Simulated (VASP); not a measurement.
# GaN in VASP: single point with PBEsol

Aim: the single point of GaN with PBEsol.

Everything below comes from runs of VASP 6.6.1. Logs are shortened: lines on timing, memory, paths and dates and some standing lists are left out, and cuts for length are marked.

**1. The cell of the first run**

The cell holds a slab with vacuum, 16 atoms: a = 3.183 Å, b = 5.185 Å, c = 24.187 Å, α = 90.00°, β = 90.00°, γ = 90.00°.

**2. Single point, PBEsol**

Contents of INCAR:

```
SYSTEM = GaN
PREC = Accurate ; ENCUT = 520
EDIFF = 1E-6 ; ISMEAR = 0
SIGMA = 0.05 ; LREAL = Auto
LASPH = .TRUE. ; NELM = 60
ALGO = Normal ; ISIF = 2
LWAVE = .FALSE. ; LCHARG = .TRUE.
LDIPOL = .TRUE. ; IDIPOL = 3
DIPOL = 0.5 0.5 0.500 ; GGA = PS
LELF = .TRUE. ; LVHAR = .TRUE.
LVACPOTAV = .TRUE. ; NBANDS = 86
```

Contents of KPOINTS:

```
Automatic mesh
0
G
  8 5 1
  0 0 0
```

Contents of POSCAR:

```
GaN
1.0
    3.1825784901      0.0000000000      0.0000000000
    0.0000000000      5.1854260745      0.0000000000
    0.0000000000      0.0000000000     24.1873127399
Ga N
8 8
Direct
    0.0000000000      0.0008058933      0.3100799200
    0.5000000000      0.5008058933      0.3480639360
    0.5000000000      0.0008058933      0.4240319680
    0.0000000000      0.5008058933      0.4620159840
    0.0000000000      0.0008058933      0.5379840160
    0.5000000000      0.5008058933      0.5759680320
    0.5000000000      0.0008058933      0.6519360640
    0.0000000000      0.5008058933      0.6899200800
    0.0000000000      0.6241941067      0.3100799200
    0.5000000000      0.1241941067      0.3480639360
    0.5000000000      0.6241941067      0.4240319680
    0.0000000000      0.1241941067      0.4620159840
    0.0000000000      0.6241941067      0.5379840160
    0.5000000000      0.1241941067      0.5759680320
    0.5000000000      0.6241941067      0.6519360640
    0.0000000000      0.1241941067      0.6899200800
```

Potentials or basis: VASP PAW PBE potentials, release 64 (Ga_d, N).

Started as:

```sh
cat potpaw_PBE.64/Ga_d/POTCAR potpaw_PBE.64/N/POTCAR > POTCAR
mpirun -np 1 vasp_std > vasp.out
```

OUTCAR:

```text
SYSTEM = GaN
   PREC = Accurate
   ENCUT = 520
   EDIFF = 1E-6
   ISMEAR = 0
   LREAL = Auto
   LASPH = .TRUE.
   NELM = 60
   ISIF = 2
   GGA = PS

 ion  position               nearest neighbor table
   1  0.000  0.001  0.310-  10 1.95  10 1.95   9 1.95
   2  0.500  0.501  0.348-   9 1.95   9 1.95  11 1.95  10 1.95
   3  0.500  0.001  0.424-  12 1.95  12 1.95  10 1.95  11 1.95
   4  0.000  0.501  0.462-  11 1.95  11 1.95  13 1.95  12 1.95
   5  0.000  0.001  0.538-  14 1.95  14 1.95  12 1.95  13 1.95
   6  0.500  0.501  0.576-  13 1.95  13 1.95  15 1.95  14 1.95
   7  0.500  0.001  0.652-  16 1.95  16 1.95  14 1.95  15 1.95
   8  0.000  0.501  0.690-  15 1.95  15 1.95  16 1.95
   9  0.000  0.624  0.310-   2 1.95   2 1.95   1 1.95
  10  0.500  0.124  0.348-   1 1.95   1 1.95   3 1.95   2 1.95
  11  0.500  0.624  0.424-   4 1.95   4 1.95   2 1.95   3 1.95
  12  0.000  0.124  0.462-   3 1.95   3 1.95   5 1.95   4 1.95
  13  0.000  0.624  0.538-   6 1.95   6 1.95   4 1.95   5 1.95
  14  0.500  0.124  0.576-   5 1.95   5 1.95   7 1.95   6 1.95
  15  0.500  0.624  0.652-   8 1.95   8 1.95   6 1.95   7 1.95
  16  0.000  0.124  0.690-   7 1.95   7 1.95   8 1.95

  LATTYP: Found a simple orthorhombic cell.
 ALAT       =     3.1825784901
 B/A-ratio  =     1.6293160061
 C/A-ratio  =     7.5999108318

  Lattice vectors:

 A1 = (   3.1825784901,   0.0000000000,   0.0000000000)
 A2 = (   0.0000000000,   5.1854260745,   0.0000000000)
 A3 = (   0.0000000000,   0.0000000000,  24.1873127399)

Analysis of symmetry for initial positions (statically):
=====================================================================
 Subroutine PRICEL returns:
 Original cell was already a primitive cell.

 Routine SETGRP: Setting up the symmetry group for a
 simple orthorhombic supercell.

 Subroutine GETGRP returns: Found  4 space group operations
 (whereof  2 operations were pure point group operations)
 out of a pool of  8 trial point group operations.

The static configuration has the point symmetry C_1h.
 The point group associated with its full space group is C_2v.

Analysis of symmetry for dynamics (positions and initial velocities):
=====================================================================
 Subroutine PRICEL returns:
 Original cell was already a primitive cell.

 Routine SETGRP: Setting up the symmetry group for a
 simple orthorhombic supercell.

 Subroutine GETGRP returns: Found  4 space group operations
 (whereof  2 operations were pure point group operations)
 out of a pool of  8 trial point group operations.

The dynamic configuration has the point symmetry C_1h.
 The point group associated with its full space group is C_2v.

 Subroutine INISYM returns: Found  4 space group operations
 (whereof  2 operations are pure point group operations),
 and found     1 'primitive' translations

----------------------------------------------------------------------------------------

                                     Primitive cell

  volume of cell :     399.1638

  direct lattice vectors                    reciprocal lattice vectors
     3.182578490  0.000000000  0.000000000     0.314210632  0.000000000  0.000000000
     0.000000000  5.185426074  0.000000000     0.000000000  0.192848184  0.000000000
     0.000000000  0.000000000 24.187312740     0.000000000  0.000000000  0.041343989

  length of vectors
     3.182578490  5.185426074 24.187312740     0.314210632  0.192848184  0.041343989

  position of ions in fractional coordinates (direct lattice)
     0.000000000  0.000805893  0.310079920
     0.500000000  0.500805893  0.348063936
     0.500000000  0.000805893  0.424031968
     0.000000000  0.500805893  0.462015984
     0.000000000  0.000805893  0.537984016
     0.500000000  0.500805893  0.575968032
[... 8 lines left out ...]
     0.500000000  0.624194107  0.651936064
     0.000000000  0.124194107  0.689920080

  ion indices of the primitive-cell ions
   primitive index   ion index
                 1           1
                 2           2
                 3           3
                 4           4
                 5           5
                 6           6
[... 8 lines left out ...]
                15          15
                16          16

----------------------------------------------------------------------------------------

 KPOINTS: Automatic mesh

Automatic generation of k-mesh.
 Grid dimensions read from file:
 generate k-points for:    8    5    1

 Generating k-lattice:

  Cartesian coordinates                     Fractional coordinates (reciprocal lattice)
     0.039276329  0.000000000  0.000000000     0.125000000  0.000000000  0.000000000
     0.000000000  0.038569637  0.000000000     0.000000000  0.200000000  0.000000000
     0.000000000  0.000000000  0.041343989     0.000000000  0.000000000  1.000000000

  Length of vectors
     0.039276329  0.038569637  0.041343989

  Shift w.r.t. Gamma in fractional coordinates (k-lattice)
     0.000000000  0.000000000  0.000000000

 Subroutine IBZKPT returns following result:
 ===========================================

 Found     15 irreducible k-points:

 Following reciprocal coordinates:
            Coordinates               Weight
  0.000000  0.000000  0.000000      1.000000
  0.125000  0.000000  0.000000      2.000000
  0.250000  0.000000  0.000000      2.000000
  0.375000  0.000000  0.000000      2.000000
  0.500000  0.000000  0.000000      1.000000
  0.000000  0.200000  0.000000      2.000000
  0.125000  0.200000  0.000000      4.000000
  0.250000  0.200000  0.000000      4.000000
  0.375000  0.200000  0.000000      4.000000
  0.500000  0.200000  0.000000      2.000000
  0.000000  0.400000  0.000000      2.000000
  0.125000  0.400000  0.000000      4.000000
  0.250000  0.400000  0.000000      4.000000
  0.375000  0.400000  0.000000      4.000000
  0.500000  0.400000  0.000000      2.000000
   k-points           NKPTS =     15   k-points in BZ     NKDIM =     15   number of bands    NBANDS=     86
   number of dos      NEDOS =    301   number of ions     NIONS =     16
   total plane-waves  NPLWV = 172800
   dimension x,y,z NGX =    24 NGY =   40 NGZ =  180
   dimension x,y,z NGXF=    48 NGYF=   80 NGZF=  360
   ions per type =               8   8
   NGX,Y,Z   is equivalent  to a cutoff of  12.54, 12.82, 12.37 a.u.
   NGXF,Y,Z  is equivalent  to a cutoff of  25.07, 25.65, 24.74 a.u.
 SYSTEM =  GaN
   PREC   = accura    normal or accurate (medium, high low for compatibility)
   ISTART =      0    job   : 0-new  1-cont  2-samecut
   ICHARG =      2    charge: 1-file 2-atom 10-const
   ISPIN  =      1    spin polarized calculation?
   LNONCOLLINEAR =      F non collinear calculations
   LSORBIT =      F    spin-orbit coupling
   LASPH  =      T    aspherical Exc in radial PAW
   ENCUT  =  520.0 eV  38.22 Ry    6.18 a.u.   5.92  9.64 44.97*2*pi/ulx,y,z
   NELM   =     60;   NELMIN=  2; NELMDL= -5     # of ELM steps
   EDIFF  = 0.1E-05   stopping-criterion for ELM
   LREAL  =      T    real-space projection
   EDIFFG = 0.1E-04   stopping-criterion for IOM
   NSW    =      0    number of steps for IOM
   IBRION =     -1    ionic relax: 0-MD 1-quasi-New 2-CG
   NFREE  =      0    steps in history (QN), initial steepest desc. (CG)
   ISIF   =      2    stress and relaxation
   ISYM   =      2    0-nonsym 1-usesym 2-fastsym
   POTIM  = 0.5000    time-step for ionic-motion
   TEBEG  =    0.0;   TEEND  =   0.0 temperature during run
   PSTRESS=    0.0 pullay stress
   NELECT =     144.0000    total number of electrons
   NUPDOWN=      -1.0000    fix difference up-down
   EMIN   =  10.00;   EMAX   =-10.00  energy-range for DOS
   EFERMI =   0.00;   METHOD = LEGACY
   ISMEAR =     0;   SIGMA  =   0.05  broadening in eV -4-tet -1-fermi 0-gaus
   EFERMI_NEDOS =   21; number of points for ismear=-14 and -15
   IALGO  =     38    algorithm
   IMIX   =      4    mixing-type and parameters
     AMIX     =   0.40;   BMIX     =  1.00
     AMIX_MAG =   1.60;   BMIX_MAG =  1.00
  volume/ion in A,a.u.               =      24.95       168.36
  Fermi-wavevector in a.u.,A,eV,Ry     =   1.165410  2.202305 18.479155  1.358180
  Thomas-Fermi vector in A             =   2.301936
   LORBIT       =      0    0 simple, 1 ext, 2 COOP (PROOUT), +10 PAW based schemes
   GGA     = PS    functional components
   LHFCALC =     F    Hartree Fock is set to
   AEXX    =    0.0000 exact exchange contribution
   IVDW    =     0    specifies the selected vdW correction
   LEPSILON=     F    determine dielectric tensor
   LRPA    =     F    only Hartree local field effects (RPA)
 non-spin polarized calculation
 Gauss-broadening in eV      SIGMA  =   0.05
  energy-cutoff  :      520.00
  volume of cell :      399.16
 maximum number of plane-waves:     10793
 NGX is ok and might be reduce to    24

 dipolmoment           0.000000      0.000000      0.000000 electrons x Angstroem

 number of electron     143.9999945 magnetization

 dipolmoment           0.000000      0.000000     -0.000000 electrons x Angstroem

 Free energy of the ion-electron system (eV)
  ---------------------------------------------------
  ext. energy  EPLUGINS =         0.00000000
  ---------------------------------------------------
  free energy    TOTEN  =      -100.34011584 eV

  energy without entropy =     -100.34011584  energy(sigma->0) =     -100.34011584

 E-fermi :   0.0370     XC(G=0):  -6.1009

 val. band max:       -0.2261908933   @ k =   0.0000   0.0000   0.0000
 cond. band min:       0.2670459504   @ k =   0.0000   0.0000   0.0000
 fundamental gap:      0.4932368436
 Fermi energy:         0.0370187895

 k-point     1 :       0.0000    0.0000    0.0000
  band No.  band energies     occupation
      1     -16.6428      2.00000
      2     -16.3663      2.00000
      3     -16.1060      2.00000
      4     -15.8767      2.00000
      5     -15.7145      2.00000
      6     -15.6076      2.00000
[... 1294 lines left out ...]
     83       6.8500      0.00000
     84       7.1065      0.00000
 [bands above 84 left out]

------------------------ aborting loop because EDIFF is reached ----------------------------------------

  FORCE on cell =-STRESS in cart. coord.  units (eV):
  Direction    XX          YY          ZZ          XY          YZ          ZX
  --------------------------------------------------------------------------------------
  -------------------------------------------------------------------------------------
  Total       -1.4803986     -8.6673735     -1.8663374      0.0000000      0.0000000      0.0000000
  in kB       -5.9420740    -34.7893972     -7.4911683      0.0000000      0.0000000      0.0000000
  external PRESSURE =     -16.0742132 kB  Pullay stress =       0.0000000 kB

 VOLUME and BASIS-vectors are now :
 -----------------------------------------------------------------------------
  energy-cutoff  :      520.00
  volume of cell :      399.16
      direct lattice vectors                 reciprocal lattice vectors
     3.182578490  0.000000000  0.000000000     0.314210632  0.000000000  0.000000000
     0.000000000  5.185426074  0.000000000     0.000000000  0.192848184  0.000000000
     0.000000000  0.000000000 24.187312740     0.000000000  0.000000000  0.041343989

 POSITION                                       TOTAL-FORCE (eV/Angst)
 -----------------------------------------------------------------------------------
      0.00000      0.00418      7.50000         0.000000     -2.095771      1.569608
      1.59129      2.59689      8.41873         0.000000      1.173328     -1.501475
      1.59129      0.00418     10.25619         0.000000     -0.479154      0.270674
      0.00000      2.59689     11.17493         0.000000      0.136884     -0.203233
      0.00000      0.00418     13.01239         0.000000      0.136884      0.203233
      1.59129      2.59689     13.93112         0.000000     -0.479154     -0.270674
[... 8 lines left out ...]
      1.59129      3.23671     15.76858         0.000000      0.522920      1.083065
      0.00000      0.64400     16.68731         0.000000      0.741512     -0.432145
 -----------------------------------------------------------------------------------
    total drift:                                0.000000     -0.005140      0.000041

  FREE ENERGIE OF THE ION-ELECTRON SYSTEM (eV)
  ---------------------------------------------------
  free  energy   TOTEN  =      -100.3401158374 eV

  energy  without entropy=     -100.3401158374  energy(sigma->0) =     -100.34011584

 vacuum level on the upper side and lower side of the slab         4.903         4.903
```

Run time: 58 min. Hardware: 1 thread of AMD EPYC 7R13, shared host; peak memory 0.57 GiB.

What came out:

* Free energy: -100.3401 eV
* Largest force: 2.618 eV/Å
* Band gap on the k mesh: 0.49 eV

Forces on the atoms (eV/Å):
```
Ga   0.000 -2.096  1.570
Ga   0.000  1.173 -1.501
Ga   0.000 -0.479  0.271
Ga   0.000  0.137 -0.203
Ga   0.000  0.137  0.203
Ga   0.000 -0.479 -0.271
Ga   0.000  1.173  1.501
Ga   0.000 -2.096 -1.570
N    0.000  0.742  0.432
N    0.000  0.523 -1.083
N    0.000 -0.028  0.629
N    0.000  0.029 -0.317
N    0.000  0.029  0.317
N    0.000 -0.028 -0.629
N    0.000  0.523  1.083
N    0.000  0.742 -0.432
```

Levels at points of the mesh, in eV from the valence-band top:
```tsv
k point	band 70	band 71	band 72	band 73	band 74	band 75
(0.00, 0.00, 0.00)	-0.24	-0.06	0.00	0.49	1.16	2.92
(0.50, 0.00, 0.00)	-1.61	-0.54	-0.49	1.86	1.93	4.70
```

Caveat: semilocal functionals underestimate gaps, and a narrow one can read as zero; the PAW data sets were made with another functional, which shifts forces and pressure a little.
